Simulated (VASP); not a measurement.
SnO2: single point with PBE

The system is SnO2.

```xyz
3
Lattice="1.6706 0.9646 4.6559 -1.6706 0.9646 4.6559 0.0000 -1.9291 4.6559" Properties=species:S:1:pos:R:3 pbc="T T T"
Sn    0.0000    0.0000    6.9839
O     0.0000    0.0000    3.2808
O     0.0000    0.0000   10.6870
```

```
Program                : VASP 6.6.1
Task                   : single point
Functional             : PBE
Potentials or basis    : VASP PAW PBE potentials, release 64 (Sn_d, O)
Cutoff                 : 520 eV
k mesh                 : 12 × 12 × 12
Occupations            : gaussian, width 0.05 eV
Spin                   : no spin polarisation
Dipole correction      : no
Further INCAR settings : ALGO = Normal; EDIFF = 1e-06; NBANDS = 20
```

```json
{
 "Pressure": "-5.6 GPa",
 "Largest force": "0.109 eV/Å",
 "Band gap on the k mesh": "1.32 eV (least direct gap 1.44 eV)"
}
```

Forces on the atoms (eV/Å):
```
Sn   0.000  0.000  0.000
O    0.000  0.000  0.109
O    0.000  0.000 -0.109
```

Stress tensor (GPa, compression positive):
```
-8.54  0.00  0.00
 0.00 -8.54  0.00
 0.00  0.00  0.13
```

Levels at points of the mesh, in eV from the valence-band top:
| k point | band 11 | band 12 | band 13 | band 14 | band 15 | band 16 |
| --- | --- | --- | --- | --- | --- | --- |
| (0.00, 0.00, 0.00) | -1.15 | -1.15 | -0.12 | 1.32 | 5.41 | 10.22 |
| (0.50, 0.00, 0.00) | -1.28 | -0.65 | -0.61 | 4.83 | 7.45 | 9.23 |
| (0.50, 0.50, 0.00) | -0.89 | -0.49 | -0.05 | 4.59 | 6.52 | 10.24 |
| (0.50, 0.50, 0.50) | -1.32 | -1.09 | -1.09 | 2.67 | 5.36 | 10.44 |

Run time: 110 s on 1 thread of Intel(R) Xeon(R) 6975P-C (Granite Rapids), with other jobs on the host, peak memory 0.35 GiB.

Caveat: the stress differs along the axes, from -9 to 0 GPa; spin-orbit coupling is left out, which moves the levels of the heavy elements. A k mesh can miss the band edges.
